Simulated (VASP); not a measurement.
# ZnS (P1) in VASP: further runs

ZnS is run at these levels: r2SCAN; tasks: single point.

Everything below comes from runs of VASP 6.6.1. Logs are shortened: lines on timing, memory, paths and dates and some standing lists are left out, and cuts for length are marked.

**1. The cell of the first run**

The typed cell holds 4 atoms: a = 3.811 Å, b = 3.811 Å, c = 6.234 Å, α = 90.00°, β = 90.00°, γ = 120.00°.

**2. Single point, r2SCAN (atom 1 (Zn) moved by (-0.450, +0.225) A along [1 1 0] and z)**

File POSCAR:

```
ZnS
1.0
    3.8109987816      0.0000000000      0.0000000000
   -1.9054993908      3.3004217586      0.0000000000
    0.0000000000      0.0000000000      6.2340000000
Zn S
2 2
Direct
    0.2016330072      0.5702553366      0.0360923965
    0.6666666667      0.3333333333      0.5000000000
    0.3333333333      0.6666666667      0.3850000000
    0.6666666667      0.3333333333      0.8850000000
```

File INCAR.step1:

```
SYSTEM = ZnS
PREC = Accurate
ENCUT = 520
ISMEAR = 0
SIGMA = 0.05
LREAL = .FALSE.
LASPH = .TRUE.
NELM = 60
NBANDS = 26
GGA = PE
ALGO = Normal
EDIFF = 1E-4
LWAVE = .TRUE.
LCHARG = .FALSE.
```

File INCAR.step2:

```
SYSTEM = ZnS
PREC = Accurate
ENCUT = 520
EDIFF = 1E-7
ISMEAR = 0
SIGMA = 0.05
LREAL = .FALSE.
LASPH = .TRUE.
NELM = 60
ALGO = Normal
ISIF = 2
LWAVE = .FALSE.
LCHARG = .FALSE.
METAGGA = R2SCAN
LMIXTAU = .TRUE.
NBANDS = 26
ISTART = 1
```

File KPOINTS:

```
regular mesh
0
G
  6 6 4
  0 0 0
```

Potentials or basis: VASP PAW PBE potentials, release 64 (Zn, S).

Launch:

```
$ cat potpaw_PBE.64/Zn/POTCAR potpaw_PBE.64/S/POTCAR > POTCAR
$ cp INCAR.step1 INCAR
$ mpirun -np 1 vasp_std > vasp.out
$ cp INCAR.step2 INCAR
$ mpirun -np 1 vasp_std > vasp.out
```

OUTCAR:

```text
SYSTEM = ZnS
   PREC = Accurate
   ENCUT = 520
   EDIFF = 1E-7
   ISMEAR = 0
   LREAL = .FALSE.
   LASPH = .TRUE.
   NELM = 60
   ISIF = 2
   METAGGA = R2SCAN
   ISTART = 1

 ion  position               nearest neighbor table
   1  0.202  0.570  0.036-   4 2.00   3 2.22   4 2.54   4 2.71
   2  0.667  0.333  0.500-   3 2.31   3 2.31   3 2.31   4 2.40
   3  0.333  0.667  0.385-   1 2.22   2 2.31   2 2.31   2 2.31
   4  0.667  0.333  0.885-   1 2.00   2 2.40   1 2.54   1 2.71

  LATTYP: Found a hexagonal cell.
 ALAT       =     3.8109987816
 C/A-ratio  =     1.6357916539

  Lattice vectors:

 A1 = (   3.8109987816,   0.0000000000,   0.0000000000)
 A2 = (  -1.9054993908,   3.3004217586,   0.0000000000)
 A3 = (   0.0000000000,   0.0000000000,   6.2340000000)

Analysis of symmetry for initial positions (statically):
=====================================================================
 Subroutine PRICEL returns:
 Original cell was already a primitive cell.

 Routine SETGRP: Setting up the symmetry group for a
 hexagonal supercell.

 Subroutine GETGRP returns: Found  1 space group operations
 (whereof  1 operations were pure point group operations)
 out of a pool of 24 trial point group operations.

The static configuration has the point symmetry C_1 .

Analysis of symmetry for dynamics (positions and initial velocities):
=====================================================================
 Subroutine PRICEL returns:
 Original cell was already a primitive cell.

 Routine SETGRP: Setting up the symmetry group for a
 hexagonal supercell.

 Subroutine GETGRP returns: Found  1 space group operations
 (whereof  1 operations were pure point group operations)
 out of a pool of 24 trial point group operations.

The dynamic configuration has the point symmetry C_1 .

 Subroutine INISYM returns: Found  1 space group operations
 (whereof  1 operations are pure point group operations),
 and found     1 'primitive' translations

----------------------------------------------------------------------------------------

                                     Primitive cell

  volume of cell :      78.4106

  direct lattice vectors                    reciprocal lattice vectors
     3.810998782  0.000000000  0.000000000     0.262398405  0.151495789  0.000000000
    -1.905499391  3.300421759  0.000000000     0.000000000  0.302991579  0.000000000
     0.000000000  0.000000000  6.234000000     0.000000000  0.000000000  0.160410651

  length of vectors
     3.810998782  3.810998782  6.234000000     0.302991579  0.302991579  0.160410651

  position of ions in fractional coordinates (direct lattice)
     0.201633007  0.570255337  0.036092397
     0.666666667  0.333333333  0.500000000
     0.333333333  0.666666667  0.385000000
     0.666666667  0.333333333  0.885000000

  ion indices of the primitive-cell ions
   primitive index   ion index
                 1           1
                 2           2
                 3           3
                 4           4

----------------------------------------------------------------------------------------

 KPOINTS: regular mesh

Automatic generation of k-mesh.
 Grid dimensions read from file:
 generate k-points for:    6    6    4

 Generating k-lattice:

  Cartesian coordinates                     Fractional coordinates (reciprocal lattice)
     0.043733067  0.025249298  0.000000000     0.166666667  0.000000000  0.000000000
     0.000000000  0.050498596  0.000000000     0.000000000  0.166666667  0.000000000
     0.000000000  0.000000000  0.040102663     0.000000000  0.000000000  0.250000000

  Length of vectors
     0.050498596  0.050498596  0.040102663

  Shift w.r.t. Gamma in fractional coordinates (k-lattice)
     0.000000000  0.000000000  0.000000000

 Subroutine IBZKPT returns following result:
 ===========================================

 Found     76 irreducible k-points:

 Following reciprocal coordinates:
            Coordinates               Weight
  0.000000  0.000000  0.000000      1.000000
  0.166667  0.000000  0.000000      2.000000
  0.000000  0.166667  0.000000      2.000000
 -0.166667  0.166667  0.000000      2.000000
  0.333333  0.000000  0.000000      2.000000
  0.000000  0.333333  0.000000      2.000000
[... 16 lines left out ...]
  0.000000  0.166667  0.250000      2.000000
 -0.166667  0.166667  0.250000      2.000000
 [... further k-points ...]
   k-points           NKPTS =     76   k-points in BZ     NKDIM =     76   number of bands    NBANDS=     26
   number of dos      NEDOS =    301   number of ions     NIONS =      4
   total plane-waves  NPLWV =  37632
   dimension x,y,z NGX =    28 NGY =   28 NGZ =   48
   dimension x,y,z NGXF=    56 NGYF=   56 NGZF=   96
   ions per type =               2   2
   NGX,Y,Z   is equivalent  to a cutoff of  12.21, 12.21, 12.80 a.u.
   NGXF,Y,Z  is equivalent  to a cutoff of  24.43, 24.43, 25.60 a.u.
 SYSTEM =  ZnS
   PREC   = accura    normal or accurate (medium, high low for compatibility)
   ISTART =      1    job   : 0-new  1-cont  2-samecut
   ICHARG =      0    charge: 1-file 2-atom 10-const
   ISPIN  =      1    spin polarized calculation?
   LNONCOLLINEAR =      F non collinear calculations
   LSORBIT =      F    spin-orbit coupling
   LASPH  =      T    aspherical Exc in radial PAW
   ENCUT  =  520.0 eV  38.22 Ry    6.18 a.u.   7.09  7.09 11.59*2*pi/ulx,y,z
   NELM   =     60;   NELMIN=  2; NELMDL=  0     # of ELM steps
   EDIFF  = 0.1E-06   stopping-criterion for ELM
   LREAL  =      F    real-space projection
   EDIFFG = 0.1E-05   stopping-criterion for IOM
   NSW    =      0    number of steps for IOM
   IBRION =     -1    ionic relax: 0-MD 1-quasi-New 2-CG
   NFREE  =      0    steps in history (QN), initial steepest desc. (CG)
   ISIF   =      2    stress and relaxation
   ISYM   =      2    0-nonsym 1-usesym 2-fastsym
   POTIM  = 0.5000    time-step for ionic-motion
   TEBEG  =    0.0;   TEEND  =   0.0 temperature during run
   PSTRESS=    0.0 pullay stress
   NELECT =      36.0000    total number of electrons
   NUPDOWN=      -1.0000    fix difference up-down
   EMIN   =  10.00;   EMAX   =-10.00  energy-range for DOS
   EFERMI =   0.00;   METHOD = LEGACY
   ISMEAR =     0;   SIGMA  =   0.05  broadening in eV -4-tet -1-fermi 0-gaus
   EFERMI_NEDOS =   21; number of points for ismear=-14 and -15
   IALGO  =     38    algorithm
   IMIX   =      4    mixing-type and parameters
     AMIX     =   0.40;   BMIX     =  1.00
     AMIX_MAG =   1.60;   BMIX_MAG =  1.00
  volume/ion in A,a.u.               =      19.60       132.29
  Fermi-wavevector in a.u.,A,eV,Ry     =   1.262944  2.386617 21.701656  1.595027
  Thomas-Fermi vector in A             =   2.396326
   LORBIT       =      0    0 simple, 1 ext, 2 COOP (PROOUT), +10 PAW based schemes
   METAGGA = R2SCAN    functional components
   LHFCALC =     F    Hartree Fock is set to
   AEXX    =    0.0000 exact exchange contribution
   IVDW    =     0    specifies the selected vdW correction
   LEPSILON=     F    determine dielectric tensor
   LRPA    =     F    only Hartree local field effects (RPA)
 non-spin polarized calculation
 Gauss-broadening in eV      SIGMA  =   0.05
  energy-cutoff  :      520.00
  volume of cell :       78.41
 maximum number of plane-waves:      2133
   NGX = 15   NGY = 15   NGZ = 23

 number of electron      35.9999998 magnetization

 Free energy of the ion-electron system (eV)
  ---------------------------------------------------
  ext. energy  EPLUGINS =         0.00000000
  ---------------------------------------------------
  free energy    TOTEN  =       -36.95950815 eV

  energy without entropy =      -36.95950815  energy(sigma->0) =      -36.95950815

 E-fermi :   2.5270     XC(G=0): -10.2946

 val. band max:        2.2441903086   @ k =   0.0000   0.0000   0.0000
 cond. band min:       4.5961098913   @ k =   0.0000   0.0000   0.0000
 fundamental gap:      2.3519195827
 Fermi energy:         2.5269950299

 k-point     1 :       0.0000    0.0000    0.0000
  band No.  band energies     occupation
      1     -12.1078      2.00000
      2     -10.8316      2.00000
      3      -5.0042      2.00000
      4      -4.9498      2.00000
      5      -4.8709      2.00000
      6      -4.7956      2.00000
[... 18 lines left out ...]
     25      11.0228      0.00000
     26      11.7024      0.00000

 k-point     2 :       0.1667    0.0000    0.0000
  band No.  band energies     occupation
      1     -11.9275      2.00000
      2     -10.7295      2.00000
      3      -5.0063      2.00000
      4      -4.9240      2.00000
      5      -4.8240      2.00000
      6      -4.7581      2.00000
[... 18 lines left out ...]
     25      10.6598      0.00000
     26      10.9822      0.00000

 k-point     3 :       0.0000    0.1667    0.0000
  band No.  band energies     occupation
      1     -11.9363      2.00000
      2     -10.7365      2.00000
      3      -4.9871      2.00000
      4      -4.9062      2.00000
      5      -4.8657      2.00000
      6      -4.7591      2.00000
[... 18 lines left out ...]
     25      10.8647      0.00000
     26      11.1048      0.00000

 k-point     4 :      -0.1667    0.1667    0.0000
  band No.  band energies     occupation
      1     -11.9346      2.00000
      2     -10.7299      2.00000
      3      -4.9926      2.00000
      4      -4.9212      2.00000
      5      -4.8357      2.00000
      6      -4.7569      2.00000
[... 18 lines left out ...]
     25      10.7248      0.00000
     26      11.0834      0.00000

 k-point     5 :       0.3333    0.0000    0.0000
  band No.  band energies     occupation
      1     -11.5088      2.00000
      2     -10.5339      2.00000
      3      -4.9808      2.00000
      4      -4.8472      2.00000
      5      -4.7358      2.00000
      6      -4.6484      2.00000
[... 18 lines left out ...]
     25      11.2167      0.00000
     26      12.5827      0.00000

 k-point     6 :       0.0000    0.3333    0.0000
  band No.  band energies     occupation
      1     -11.5425      2.00000
      2     -10.5538      2.00000
      3      -4.9473      2.00000
      4      -4.8712      2.00000
      5      -4.7729      2.00000
      6      -4.6660      2.00000
[... 427 lines left out ...]
 k-point    21 :       0.0000    0.0000    0.2500
  band No.  band energies     occupation
      1     -12.0238      2.00000
      2     -10.9604      2.00000
      3      -4.9954      2.00000
      4      -4.9644      2.00000
      5      -4.8803      2.00000
      6      -4.8049      2.00000
[... 18 lines left out ...]
     25      10.6798      0.00000
     26      11.0632      0.00000

 k-point    22 :       0.1667    0.0000    0.2500
  band No.  band energies     occupation
      1     -11.8448      2.00000
      2     -10.8509      2.00000
      3      -5.0264      2.00000
      4      -4.9324      2.00000
      5      -4.8353      2.00000
      6      -4.7471      2.00000
[... 18 lines left out ...]
     25      10.5351      0.00000
     26      11.1409      0.00000

 k-point    23 :       0.0000    0.1667    0.2500
  band No.  band energies     occupation
      1     -11.8549      2.00000
      2     -10.8560      2.00000
      3      -4.9865      2.00000
      4      -4.9243      2.00000
      5      -4.8699      2.00000
      6      -4.7688      2.00000
[... 18 lines left out ...]
     25      10.6701      0.00000
     26      11.1348      0.00000

 k-point    24 :      -0.1667    0.1667    0.2500
  band No.  band energies     occupation
      1     -11.8630      2.00000
      2     -10.8341      2.00000
      3      -4.9784      2.00000
      4      -4.9316      2.00000
      5      -4.8577      2.00000
      6      -4.7708      2.00000
[... 18 lines left out ...]
     25      10.9042      0.00000
     26      11.3038      0.00000

 [... further k-points ...]

------------------------ aborting loop because EDIFF is reached ----------------------------------------

  FORCE on cell =-STRESS in cart. coord.  units (eV):
  Direction    XX          YY          ZZ          XY          YZ          ZX
  --------------------------------------------------------------------------------------
  -------------------------------------------------------------------------------------
  Total        3.7070206      0.7760895      1.8854988      2.1873111      1.4653934      2.9319431
  in kB       75.7461438     15.8579614     38.5266989     44.6936764     29.9426171     59.9088618
  external PRESSURE =      43.3769347 kB  Pullay stress =       0.0000000 kB

 VOLUME and BASIS-vectors are now :
 -----------------------------------------------------------------------------
  energy-cutoff  :      520.00
  volume of cell :       78.41
      direct lattice vectors                 reciprocal lattice vectors
     3.810998782  0.000000000  0.000000000     0.262398405  0.151495789  0.000000000
    -1.905499391  3.300421759  0.000000000     0.000000000  0.302991579  0.000000000
     0.000000000  0.000000000  6.234000000     0.000000000  0.000000000  0.160410651

 POSITION                                       TOTAL-FORCE (eV/Angst)
 -----------------------------------------------------------------------------------
     -0.31820      1.88208      0.22500         3.232670      1.706889      0.262970
      1.90550      1.10014      3.11700         0.034790      0.051290      0.782787
     -0.00000      2.20028      2.40009         0.048920     -0.026238      0.441860
      1.90550      1.10014      5.51709        -3.316380     -1.731941     -1.487617
 -----------------------------------------------------------------------------------
    total drift:                               -0.005492      0.010339      0.026240

  FREE ENERGIE OF THE ION-ELECTRON SYSTEM (eV)
  ---------------------------------------------------
  free  energy   TOTEN  =       -36.9595081455 eV

  energy  without entropy=      -36.9595081455  energy(sigma->0) =      -36.95950815
```

It took 8.9 min on 1 thread of Intel Xeon 6975P-C (Granite Rapids), shared host; peak memory 0.28 GiB.

What came out:

```yaml
Free_energy: -36.9595 eV
Pressure: 4.3 GPa
Largest_force: 4.026 eV/Å
Band_gap_on_the_k_mesh: 2.35 eV
```

Forces on the atoms (eV/Å):
```
Zn   3.233  1.707  0.263
Zn   0.035  0.051  0.783
S    0.049 -0.026  0.442
S   -3.316 -1.732 -1.488
```

Caveat: the cell differs from its parent crystal (atom 1 (Zn) moved by (-0.450, +0.225) A along [1 1 0] and z); the stress differs along the axes, from 2 to 8 GPa; the PAW data sets were made with another functional, which shifts forces and pressure a little.

**3. Single point, r2SCAN (atom 1 (Zn) moved by (-0.225, -0.450) A along [1 1 0] and z)**

Edit POSCAR of step 2 so:

```diff
@@ -8,3 +8,3 @@
 Direct
-    0.2016330072      0.5702553366      0.0360923965
+    0.2674831703      0.6184610016     -0.0721847931
     0.6666666667      0.3333333333      0.5000000000
```

File INCAR.step1:

```
SYSTEM = ZnS
ALGO = Normal
EDIFF = 1E-4
ENCUT = 520
GGA = PE
ISMEAR = 0
LASPH = .TRUE.
LCHARG = .FALSE.
LREAL = .FALSE.
LWAVE = .TRUE.
NBANDS = 26
NELM = 60
PREC = Accurate
SIGMA = 0.05
```

File INCAR.step2:

```
SYSTEM = ZnS
ALGO = Normal
EDIFF = 1E-6
ENCUT = 520
ISIF = 2
ISMEAR = 0
ISTART = 1
LASPH = .TRUE.
LCHARG = .TRUE.
LELF = .TRUE.
LMIXTAU = .TRUE.
LREAL = .FALSE.
LVHAR = .TRUE.
LWAVE = .FALSE.
METAGGA = R2SCAN
NBANDS = 26
NELM = 60
PREC = Accurate
SIGMA = 0.05
```

File KPOINTS:

```
k-points
0
G
  6 6 4
  0 0 0
```

Potentials or basis: VASP PAW PBE potentials, release 64 (Zn, S).

Launch:

```
$ cat potpaw_PBE.64/Zn/POTCAR potpaw_PBE.64/S/POTCAR > POTCAR
$ cp INCAR.step1 INCAR
$ mpirun -np 1 vasp_std > vasp.out
$ cp INCAR.step2 INCAR
$ mpirun -np 1 vasp_std > vasp.out
```

OUTCAR:

```text
SYSTEM = ZnS
   EDIFF = 1E-6
   ENCUT = 520
   ISIF = 2
   ISMEAR = 0
   ISTART = 1
   LASPH = .TRUE.
   LREAL = .FALSE.
   METAGGA = R2SCAN
   NELM = 60
   PREC = Accurate

 ion  position               nearest neighbor table
   1  0.267  0.618  0.928-   4 2.00   4 2.28   4 2.38   3 2.86
   2  0.667  0.333  0.500-   3 2.31   3 2.31   3 2.31   4 2.40
   3  0.333  0.667  0.385-   2 2.31   2 2.31   2 2.31   1 2.86
   4  0.667  0.333  0.885-   1 2.00   1 2.28   1 2.38   2 2.40

  LATTYP: Found a hexagonal cell.
 ALAT       =     3.8109987816
 C/A-ratio  =     1.6357916539

  Lattice vectors:

 A1 = (   3.8109987816,   0.0000000000,   0.0000000000)
 A2 = (  -1.9054993908,   3.3004217586,   0.0000000000)
 A3 = (   0.0000000000,   0.0000000000,   6.2340000000)

Analysis of symmetry for initial positions (statically):
=====================================================================
 Subroutine PRICEL returns:
 Original cell was already a primitive cell.

 Routine SETGRP: Setting up the symmetry group for a
 hexagonal supercell.
[... 168 lines left out ...]

  energy without entropy =      -36.86756777  energy(sigma->0) =      -36.86756777

 E-fermi :   2.3360     XC(G=0): -10.2839

 val. band max:        2.1281630991   @ k =   0.0000   0.0000   0.0000
 cond. band min:       4.4111835510   @ k =   0.0000   0.0000   0.0000
 fundamental gap:      2.2830204519
 Fermi energy:         2.3359879527

 k-point     1 :       0.0000    0.0000    0.0000
  band No.  band energies     occupation
      1     -12.4824      2.00000
      2     -10.6097      2.00000
      3      -5.7494      2.00000
      4      -5.5914      2.00000
      5      -5.0010      2.00000
      6      -4.8291      2.00000
[... 685 lines left out ...]
     25      10.2731      0.00000
     26      10.6662      0.00000

 [... further k-points ...]

------------------------ aborting loop because EDIFF is reached ----------------------------------------

  FORCE on cell =-STRESS in cart. coord.  units (eV):
  Direction    XX          YY          ZZ          XY          YZ          ZX
  --------------------------------------------------------------------------------------
  -------------------------------------------------------------------------------------
  Total        5.5898404      1.3400822     -0.3256822      2.6617887      0.4622894      0.7278577
  in kB      114.2181019     27.3821147     -6.6547157     54.3887549      9.4460332     14.8724333
  external PRESSURE =      44.9818336 kB  Pullay stress =       0.0000000 kB

 VOLUME and BASIS-vectors are now :
 -----------------------------------------------------------------------------
  energy-cutoff  :      520.00
  volume of cell :       78.41
      direct lattice vectors                 reciprocal lattice vectors
     3.810998782  0.000000000  0.000000000     0.262398405  0.151495789  0.000000000
    -1.905499391  3.300421759  0.000000000     0.000000000  0.302991579  0.000000000
     0.000000000  0.000000000  6.234000000     0.000000000  0.000000000  0.160410651

 POSITION                                       TOTAL-FORCE (eV/Angst)
 -----------------------------------------------------------------------------------
     -0.15910      2.04118      5.78400         3.121006      2.086812      1.418265
      1.90550      1.10014      3.11700        -0.005515     -0.001413     -0.421618
     -0.00000      2.20028      2.40009        -0.029589     -0.038074     -0.337175
      1.90550      1.10014      5.51709        -3.085902     -2.047325     -0.659472
 -----------------------------------------------------------------------------------
    total drift:                               -0.010076     -0.010290     -0.001140

  FREE ENERGIE OF THE ION-ELECTRON SYSTEM (eV)
  ---------------------------------------------------
  free  energy   TOTEN  =       -36.8675677664 eV

  energy  without entropy=      -36.8675677664  energy(sigma->0) =      -36.86756777
```

Wall time 7.1 min (1 thread of Intel Xeon 6975P-C (Granite Rapids), shared host); peak memory 0.28 GiB.

Results:

| Quantity | Value |
| --- | --- |
| Free energy | -36.8676 eV |
| Pressure | 4.5 GPa |
| Largest force | 4.013 eV/Å |
| Band gap on the k mesh | 2.28 eV |

Forces in eV/Å, atoms in the order of the input:
```
Zn   3.121  2.087  1.418
Zn  -0.006 -0.001 -0.422
S   -0.030 -0.038 -0.337
S   -3.086 -2.047 -0.659
```

Caveat: the cell differs from its parent crystal (atom 1 (Zn) moved by (-0.225, -0.450) A along [1 1 0] and z); the stress differs along the axes, from -1 to 11 GPa; the PAW data sets were made with another functional, which shifts forces and pressure a little. A k mesh can miss the band edges.

(Part 1 of 2 ends here.)
